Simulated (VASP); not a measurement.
# Te2Os (Fm-3m) in VASP: further runs

Runs on Te2Os. Level: LDA+U. Tasks: single point.

Everything below comes from runs of VASP 6.6.1. Logs are shortened: lines on timing, memory, paths and dates and some standing lists are left out, and cuts for length are marked.

## 1. The cell of the first run

The structure is cubic, space group Fm-3m (No. 225). The conventional cell has a = 6.711 Å, b = 6.711 Å, c = 6.711 Å, α = 90.00°, β = 90.00°, γ = 90.00°. Within 3.8 Å of Os (site symmetry m-3m) lie 8 Te at 2.91 Å. Within 3.8 Å of Te (site symmetry -43m) lie 4 Os at 2.91 Å and 6 Te at 3.36 Å.

## 2. Single point, LDA+U, collinear spin

INCAR reads:

```
SYSTEM = Te2Os
PREC = Accurate ; ENCUT = 600
EDIFF = 1E-6 ; ISMEAR = 0
SIGMA = 0.05 ; LREAL = .False.
LASPH = .True. ; NELM = 200
ALGO = Normal ; ISIF = 2
LWAVE = .False. ; LCHARG = .False.
ISPIN = 2 ; MAGMOM = 4 0 0
LORBIT = 11 ; LMAXMIX = 4
LDAU = .True. ; LDAUTYPE = 2
LDAUL = 2 -1 ; LDAUU = 3 0
LDAUJ = 0 0 ; LDAUPRINT = 1
GGA = CA ; NBANDS = 21
GGA_COMPAT = .False.
```

KPOINTS reads:

```
regular mesh
0
Gamma
  5 5 5
  0 0 0
```

POSCAR reads:

```
Te2Os
1.0
    0.0000000000      3.3554655800      3.3554655800
    3.3554655800      0.0000000000      3.3554655800
    3.3554655800      3.3554655800      0.0000000000
Os Te
1 2
Direct
    0.0000000000      0.0000000000      0.0000000000
    0.2500000000      0.2500000000      0.2500000000
    0.7500000000      0.7500000000      0.7500000000
```

Potentials or basis: VASP PAW LDA potentials, release 64 (Os, Te).

Run with:

```console
$ cat potpaw_LDA.64/Os/POTCAR potpaw_LDA.64/Te/POTCAR > POTCAR
$ mpirun -np 1 vasp_std > vasp.out
```

OUTCAR:

```text
SYSTEM = Te2Os
   PREC = Accurate
   ENCUT = 600
   EDIFF = 1E-6
   ISMEAR = 0
   LREAL = .False.
   LASPH = .True.
   NELM = 200
   ISIF = 2
   ISPIN = 2
   LORBIT = 11
   GGA = CA

 ion  position               nearest neighbor table
   1  0.000  0.000  0.000-   3 2.91   3 2.91   3 2.91   2 2.91   3 2.91   2 2.91   2 2.91   2 2.91

   2  0.250  0.250  0.250-   1 2.91   1 2.91   1 2.91   1 2.91   3 3.36   3 3.36   3 3.36   3 3.36
                             3 3.36   3 3.36
   3  0.750  0.750  0.750-   1 2.91   1 2.91   1 2.91   1 2.91   2 3.36   2 3.36   2 3.36   2 3.36
                             2 3.36   2 3.36

  LATTYP: Found a face centered cubic cell.
 ALAT       =     6.7109311600

  Lattice vectors:

 A1 = (   0.0000000000,   3.3554655800,   3.3554655800)
 A2 = (   3.3554655800,   0.0000000000,   3.3554655800)
 A3 = (   3.3554655800,   3.3554655800,   0.0000000000)

Analysis of symmetry for initial positions (statically):
=====================================================================
 Subroutine PRICEL returns:
 Original cell was already a primitive cell.

 Routine SETGRP: Setting up the symmetry group for a
 face centered cubic supercell.

 Subroutine GETGRP returns: Found 48 space group operations
 (whereof 48 operations were pure point group operations)
 out of a pool of 48 trial point group operations.

The static configuration has the point symmetry O_h .

Analysis of symmetry for dynamics (positions and initial velocities):
=====================================================================
 Subroutine PRICEL returns:
 Original cell was already a primitive cell.

 Routine SETGRP: Setting up the symmetry group for a
 face centered cubic supercell.

 Subroutine GETGRP returns: Found 48 space group operations
 (whereof 48 operations were pure point group operations)
 out of a pool of 48 trial point group operations.

The dynamic configuration has the point symmetry O_h .

Analysis of structural, dynamic, and magnetic symmetry:
=====================================================================
 Subroutine PRICEL returns:
 Original cell was already a primitive cell.

 Routine SETGRP: Setting up the symmetry group for a
 face centered cubic supercell.

 Subroutine GETGRP returns: Found 48 space group operations
 (whereof 48 operations were pure point group operations)
 out of a pool of 48 trial point group operations.

The overall configuration has the point symmetry O_h .

 Subroutine INISYM returns: Found 48 space group operations
 (whereof 48 operations are pure point group operations),
 and found     1 'primitive' translations

----------------------------------------------------------------------------------------

                                     Primitive cell

  volume of cell :      75.5594

  direct lattice vectors                    reciprocal lattice vectors
     0.000000000  3.355465580  3.355465580    -0.149010618  0.149010618  0.149010618
     3.355465580  0.000000000  3.355465580     0.149010618 -0.149010618  0.149010618
     3.355465580  3.355465580  0.000000000     0.149010618  0.149010618 -0.149010618

  length of vectors
     4.745344931  4.745344931  4.745344931     0.258093961  0.258093961  0.258093961

  position of ions in fractional coordinates (direct lattice)
     0.000000000  0.000000000  0.000000000
     0.250000000  0.250000000  0.250000000
     0.750000000  0.750000000  0.750000000

  ion indices of the primitive-cell ions
   primitive index   ion index
                 1           1
                 2           2
                 3           3

----------------------------------------------------------------------------------------

[... 70 lines left out ...]
   EFERMI_NEDOS =   21; number of points for ismear=-14 and -15
   IALGO  =     38    algorithm
   IMIX   =      4    mixing-type and parameters
     AMIX     =   0.40;   BMIX     =  1.00
     AMIX_MAG =   1.60;   BMIX_MAG =  1.00
  volume/ion in A,a.u.               =      25.19       169.97
  Fermi-wavevector in a.u.,A,eV,Ry     =   1.051127  1.986343 15.032654  1.104869
  Thomas-Fermi vector in A             =   2.186158
   LORBIT       =     11    0 simple, 1 ext, 2 COOP (PROOUT), +10 PAW based schemes
 LDA+U is selected, type is set to LDAUTYPE =  2
   angular momentum for each species LDAUL =     2   -1
   U (eV)           for each species LDAUU =   3.0  0.0
   J (eV)           for each species LDAUJ =   0.0  0.0
   GGA     = CA    functional components
   LHFCALC =     F    Hartree Fock is set to
   AEXX    =    0.0000 exact exchange contribution
   IVDW    =     0    specifies the selected vdW correction
   LEPSILON=     F    determine dielectric tensor
   LRPA    =     F    only Hartree local field effects (RPA)
 spin polarized calculation
 Gauss-broadening in eV      SIGMA  =   0.05
  energy-cutoff  :      600.00
  volume of cell :       75.56
 maximum number of plane-waves:      2565
 NGX is ok and might be reduce to    40

 number of electron      20.0000000 magnetization      -0.0106157

atom =   1  type =  1  l = 2

 onsite density matrix

spin component  1

  0.5622  0.0000 -0.0000 -0.0000  0.0000
  0.0000  0.5622 -0.0000 -0.0000  0.0000
 -0.0000 -0.0000  0.8595 -0.0000 -0.0000
 -0.0000 -0.0000 -0.0000  0.5622 -0.0000
  0.0000  0.0000 -0.0000 -0.0000  0.8595

spin component  2

  0.4881  0.0000 -0.0000 -0.0000  0.0000
  0.0000  0.4881  0.0000 -0.0000 -0.0000
 -0.0000  0.0000  0.8580  0.0000 -0.0000
 -0.0000 -0.0000  0.0000  0.4881 -0.0000
  0.0000 -0.0000 -0.0000 -0.0000  0.8580

 occupancies and eigenvectors

  o =  0.4881  v =  0.0000  0.0000  0.0000  0.0000  0.0000  0.0000  0.9932 -0.0000 -0.1162  0.0000      0.0000  0.0000  0.0000  0.0000  0.0000  0.0000  0.0000  0.0000  0.0000  0.0000
  o =  0.4881  v =  0.0000  0.0000  0.0000  0.0000  0.0000  1.0000  0.0000  0.0000  0.0000  0.0000      0.0000  0.0000  0.0000  0.0000  0.0000  0.0000  0.0000  0.0000  0.0000  0.0000
  o =  0.4881  v =  0.0000  0.0000  0.0000  0.0000  0.0000  0.0000 -0.1162 -0.0000 -0.9932  0.0000      0.0000  0.0000  0.0000  0.0000  0.0000  0.0000  0.0000  0.0000  0.0000  0.0000
  o =  0.5622  v =  0.0000 -0.0270 -0.0000 -0.9996  0.0000  0.0000  0.0000  0.0000  0.0000  0.0000      0.0000  0.0000  0.0000  0.0000  0.0000  0.0000  0.0000  0.0000  0.0000  0.0000
  o =  0.5622  v =  1.0000  0.0000  0.0000  0.0000  0.0000  0.0000  0.0000  0.0000  0.0000  0.0000      0.0000  0.0000  0.0000  0.0000  0.0000  0.0000  0.0000  0.0000  0.0000  0.0000
  o =  0.5622  v =  0.0000 -0.9996  0.0000  0.0270  0.0000  0.0000  0.0000  0.0000  0.0000  0.0000      0.0000  0.0000  0.0000  0.0000  0.0000  0.0000  0.0000  0.0000  0.0000  0.0000
  o =  0.8580  v =  0.0000  0.0000  0.0000  0.0000  0.0000  0.0000 -0.0000 -0.1687  0.0000  0.9857      0.0000  0.0000  0.0000  0.0000  0.0000  0.0000  0.0000  0.0000  0.0000  0.0000
  o =  0.8580  v =  0.0000  0.0000  0.0000  0.0000  0.0000  0.0000  0.0000  0.9857 -0.0000  0.1687      0.0000  0.0000  0.0000  0.0000  0.0000  0.0000  0.0000  0.0000  0.0000  0.0000
  o =  0.8595  v =  0.0000  0.0000 -0.4830  0.0000  0.8756  0.0000  0.0000  0.0000  0.0000  0.0000      0.0000  0.0000  0.0000  0.0000  0.0000  0.0000  0.0000  0.0000  0.0000  0.0000
  o =  0.8595  v =  0.0000 -0.0000 -0.8756  0.0000 -0.4830  0.0000  0.0000  0.0000  0.0000  0.0000      0.0000  0.0000  0.0000  0.0000  0.0000  0.0000  0.0000  0.0000  0.0000  0.0000

 number of electron      20.0000000 magnetization       0.1276489

 Free energy of the ion-electron system (eV)
  ---------------------------------------------------
  ext. energy  EPLUGINS =         0.00000000
  ---------------------------------------------------
  free energy    TOTEN  =       -16.05355021 eV

  energy without entropy =      -16.05198747  energy(sigma->0) =      -16.05276884

 E-fermi :   7.5513     XC(G=0): -10.6059

 val. band max:        7.3307652379   @ k =   0.4000   0.0000   0.0000
 cond. band min:       7.5743549283   @ k =   0.4000   0.0000   0.0000
 fundamental gap:      0.2435896904
 Fermi energy:         7.5512738310

 spin component 1

 k-point     1 :       0.0000    0.0000    0.0000
  band No.  band energies     occupation
      1      -6.4617      1.00000
      2      -2.0389      1.00000
      3       2.1687      1.00000
      4       2.1687      1.00000
      5       2.1687      1.00000
      6       5.0003      1.00000
[... 229 lines left out ...]
     20      17.3506      0.00000
     21      18.3207      0.00000
 Fermi energy:         7.5512738310

 spin component 2

 k-point     1 :       0.0000    0.0000    0.0000
  band No.  band energies     occupation
      1      -6.4741      1.00000
      2      -2.0587      1.00000
      3       2.2646      1.00000
      4       2.2646      1.00000
      5       2.2646      1.00000
      6       5.0680      1.00000
[... 229 lines left out ...]
     20      17.3574      0.00000
     21      18.3264      0.00000

------------------------ aborting loop because EDIFF is reached ----------------------------------------

  FORCE on cell =-STRESS in cart. coord.  units (eV):
  Direction    XX          YY          ZZ          XY          YZ          ZX
  --------------------------------------------------------------------------------------
  -------------------------------------------------------------------------------------
  Total       -6.1504395     -6.1504395     -6.1504395      0.0000000      0.0000000     -0.0000000
  in kB     -130.4152490   -130.4152490   -130.4152490      0.0000000      0.0000000     -0.0000000
  external PRESSURE =    -130.4152490 kB  Pullay stress =       0.0000000 kB

 VOLUME and BASIS-vectors are now :
 -----------------------------------------------------------------------------
  energy-cutoff  :      600.00
  volume of cell :       75.56
      direct lattice vectors                 reciprocal lattice vectors
     0.000000000  3.355465580  3.355465580    -0.149010618  0.149010618  0.149010618
     3.355465580  0.000000000  3.355465580     0.149010618 -0.149010618  0.149010618
     3.355465580  3.355465580  0.000000000     0.149010618  0.149010618 -0.149010618

 POSITION                                       TOTAL-FORCE (eV/Angst)
 -----------------------------------------------------------------------------------
      0.00000      0.00000      0.00000        -0.000000     -0.000000      0.000000
      1.67773      1.67773      1.67773         0.000000     -0.000000     -0.000000
      5.03320      5.03320      5.03320         0.000000      0.000000      0.000000
 -----------------------------------------------------------------------------------
    total drift:                               -0.000000      0.000000      0.000000

  FREE ENERGIE OF THE ION-ELECTRON SYSTEM (eV)
  ---------------------------------------------------
  free  energy   TOTEN  =       -16.0535502064 eV

  energy  without entropy=      -16.0519874748  energy(sigma->0) =      -16.05276884

 total charge

# of ion       s       p       d       tot
------------------------------------------
    1        0.459   0.398   6.505   7.362
    2        1.419   1.811   0.073   3.303
    3        1.419   1.811   0.073   3.303
--------------------------------------------------
tot          3.298   4.019   6.651  13.968

 magnetization (x)

# of ion       s       p       d       tot
------------------------------------------
    1        0.002   0.000   0.223   0.225
    2        0.004  -0.027   0.000  -0.022
    3        0.004  -0.027   0.000  -0.022
--------------------------------------------------
tot          0.010  -0.053   0.223   0.180
```

Run time: 60 s. Hardware: 1 thread of Intel Xeon 8481C, shared host; peak memory 0.22 GiB.

What came out:

```yaml
Free_energy: -16.0536 eV
Pressure: -13.0 GPa
Net_moment: 0.13 μB per cell
Site_moments: Os +0.23; Te -0.02 μB
Valence_electrons_inside_the_program's_atomic_spheres: Os 7.36; Te 3.30
```

Eigenvalues of the final occupation matrices:
```tsv
site	spin	trace	eigenvalues
site 1 d	1	3.41	0.56 0.56 0.56 0.86 0.86
site 1 d	2	3.18	0.49 0.49 0.49 0.86 0.86
```

Caveat: the cell stands under tension; a moment this small can come from the mesh or the smearing; spin-orbit coupling is left out, which moves the levels of the heavy elements; the U is typed as a test and isn't derived for this compound.

## 3. Single point, LDA+U, collinear spin

INCAR reads:

```
PREC = Accurate
ENCUT = 600
EDIFF = 1E-6
ISMEAR = 0
SIGMA = 0.05
LREAL = F
LASPH = T
NELM = 200
ALGO = Normal
ISIF = 2
LWAVE = F
LCHARG = F
ISPIN = 2
MAGMOM = 0.19 -0.02 -0.02
LORBIT = 11
LMAXMIX = 4
LDAU = T
LDAUTYPE = 2
LDAUL = 2 -1
LDAUU = 3 0
LDAUJ = 0 0
LDAUPRINT = 1
GGA = CA
NBANDS = 21
GGA_COMPAT = F
```

KPOINTS reads:

```
Automatic mesh
0
Gamma
  5 5 5
```

POSCAR is that of step 2.

Potentials or basis: VASP PAW LDA potentials, release 64 (Os, Te).

Run with:

```console
$ cat potpaw_LDA.64/Os/POTCAR potpaw_LDA.64/Te/POTCAR > POTCAR
$ mpirun -np 1 vasp_std > vasp.out
```

OUTCAR:

```text
PREC = Accurate
   ENCUT = 600
   EDIFF = 1E-6
   ISMEAR = 0
   LREAL = F
   LASPH = T
   NELM = 200
   ISIF = 2
   ISPIN = 2
   LORBIT = 11
   GGA = CA

 ion  position               nearest neighbor table
   1  0.000  0.000  0.000-   3 2.91   3 2.91   3 2.91   2 2.91   3 2.91   2 2.91   2 2.91   2 2.91

   2  0.250  0.250  0.250-   1 2.91   1 2.91   1 2.91   1 2.91   3 3.36   3 3.36   3 3.36   3 3.36
                             3 3.36   3 3.36
   3  0.750  0.750  0.750-   1 2.91   1 2.91   1 2.91   1 2.91   2 3.36   2 3.36   2 3.36   2 3.36
                             2 3.36   2 3.36

  LATTYP: Found a face centered cubic cell.
 ALAT       =     6.7109311600
[... 724 lines left out ...]
  energy-cutoff  :      600.00
  volume of cell :       75.56
      direct lattice vectors                 reciprocal lattice vectors
     0.000000000  3.355465580  3.355465580    -0.149010618  0.149010618  0.149010618
     3.355465580  0.000000000  3.355465580     0.149010618 -0.149010618  0.149010618
     3.355465580  3.355465580  0.000000000     0.149010618  0.149010618 -0.149010618

 POSITION                                       TOTAL-FORCE (eV/Angst)
 -----------------------------------------------------------------------------------
      0.00000      0.00000      0.00000         0.000000      0.000000     -0.000000
      1.67773      1.67773      1.67773         0.000000      0.000000     -0.000000
      5.03320      5.03320      5.03320        -0.000000     -0.000000      0.000000
 -----------------------------------------------------------------------------------
    total drift:                               -0.000000      0.000000      0.000000

  FREE ENERGIE OF THE ION-ELECTRON SYSTEM (eV)
  ---------------------------------------------------
  free  energy   TOTEN  =       -16.0535502622 eV

  energy  without entropy=      -16.0519875192  energy(sigma->0) =      -16.05276889

 total charge

# of ion       s       p       d       tot
------------------------------------------
    1        0.459   0.398   6.505   7.362
    2        1.419   1.811   0.073   3.303
    3        1.419   1.811   0.073   3.303
--------------------------------------------------
tot          3.298   4.019   6.651  13.968

 magnetization (x)

# of ion       s       p       d       tot
------------------------------------------
    1        0.002   0.000   0.223   0.225
    2        0.004  -0.027   0.000  -0.022
    3        0.004  -0.027   0.000  -0.022
--------------------------------------------------
tot          0.010  -0.053   0.223   0.180
```

OSZICAR:

```text
N       E                     dE             d eps       ncg     rms          rms(c)
DAV:   1     0.101879707423E+03    0.10188E+03   -0.83658E+03   840   0.881E+02
DAV:   2    -0.810580596254E+01   -0.10999E+03   -0.10049E+03   989   0.192E+02
DAV:   3    -0.160414238989E+02   -0.79356E+01   -0.78276E+01   998   0.475E+01
DAV:   4    -0.161462044179E+02   -0.10478E+00   -0.10471E+00  1006   0.629E+00
DAV:   5    -0.161485808586E+02   -0.23764E-02   -0.23764E-02  1011   0.952E-01    0.181E+01
DAV:   6    -0.160148315028E+02    0.13375E+00   -0.36526E-01  1000   0.336E+00    0.967E+00
DAV:   7    -0.160482728548E+02   -0.33441E-01   -0.38204E-01   905   0.436E+00    0.473E+00
DAV:   8    -0.160355776962E+02    0.12695E-01   -0.17615E-01   981   0.294E+00    0.154E+00
DAV:   9    -0.160463681201E+02   -0.10790E-01   -0.27640E-02   940   0.121E+00    0.131E+00
DAV:  10    -0.160537526650E+02   -0.73845E-02   -0.35120E-02   960   0.142E+00    0.109E+00
DAV:  11    -0.160531045168E+02    0.64815E-03   -0.24367E-03   890   0.357E-01    0.681E-01
DAV:  12    -0.160534807901E+02   -0.37627E-03   -0.72101E-04  1015   0.201E-01    0.199E-01
DAV:  13    -0.160535461306E+02   -0.65340E-04   -0.29873E-04   935   0.124E-01    0.124E-01
DAV:  14    -0.160535473638E+02   -0.12332E-05   -0.42855E-06   949   0.125E-02    0.109E-01
DAV:  15    -0.160535499844E+02   -0.26206E-05   -0.83191E-06   788   0.210E-02    0.471E-02
DAV:  16    -0.160535502622E+02   -0.27786E-06   -0.10685E-06   547   0.109E-02
   1 F= -.16053550E+02 E0= -.16052769E+02  d E =-.156274E-02  mag=     0.1280
```

It took 65 s on 1 thread of Intel Xeon (Emerald Rapids), shared host; peak memory 0.22 GiB.

What came out:

```yaml
Free_energy: -16.0536 eV
Pressure: -13.0 GPa
Net_moment: 0.13 μB per cell
Site_moments: Os +0.23; Te -0.02 μB
Valence_electrons_inside_the_program's_atomic_spheres: Os 7.36; Te 3.30
```

Levels at points of the mesh, in eV from the Fermi level:
Spin up:
```
           k point  band 6  band 7  band 8  band 9  band 10  band 11  band 12  band 13  band 14  band 15
(0.00, 0.00, 0.00)   -2.55   -2.55   -0.33   -0.33    -0.33     1.74     1.74     1.74     2.67     2.86
```
Spin down:
```tsv
k point	band 6	band 7	band 8	band 9	band 10	band 11	band 12	band 13	band 14	band 15
(0.00, 0.00, 0.00)	-2.48	-2.48	-0.34	-0.34	-0.34	1.97	1.97	1.97	2.71	2.86
```

Eigenvalues of the final occupation matrices:
```
    site  spin  trace               eigenvalues
site 1 d     1   3.41  0.56 0.56 0.56 0.86 0.86
site 1 d     2   3.18  0.49 0.49 0.49 0.86 0.86
```

Caveat: the cell stands under tension; a moment this small can come from the mesh or the smearing; spin-orbit coupling is left out, which moves the levels of the heavy elements; the U is typed as a test and isn't derived for this compound.

(Part 1 of 2 ends here.)
